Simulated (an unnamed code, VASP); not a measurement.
**One calculation of NaH, two programs**

```xyz
2
Lattice="0.0826 2.5954 2.5954 2.5954 0.0826 2.5954 2.5954 2.5954 0.0826" Properties=species:S:1:pos:R:3 pbc="T T T"
Na    0.0172    0.0172    0.0172
H     1.3011    1.3011    1.3011
```

Change from the starting cell: epitaxial_111 strain -3.2%.

Alike in both runs: task single point; functional HSE06; k mesh 6 × 6 × 6; no spin polarisation.

|  | VASP | unnamed code |
| --- | --- | --- |
| version | VASP 6.6.1 | unnamed code |
| potentials or method | VASP PAW PBE potentials, release 64 (Na_pv, H) | plane waves, PAW |
| plane-wave cutoff (eV) | 520 | 420 |
| occupations | gaussian, width 0.01 eV | fixed |
| valence electrons in the cell | 8 | 10 |

```csv
,VASP,unnamed code,unnamed code less VASP
gap on the k mesh at the Fermi level (eV),4.45,4.46,+0.006
pressure (GPa),1.0,1.0,-0.01
"traceless stress, the component that is largest in VASP (GPa)",-0.48,-0.48,+0.001
```

VASP's potentials hold 8 valence electrons a cell and the unnamed code's 10, so a difference there can come from the potentials and not from the codes. The unnamed code's warnings: stress exchange threshold loose, stress scf threshold loose.
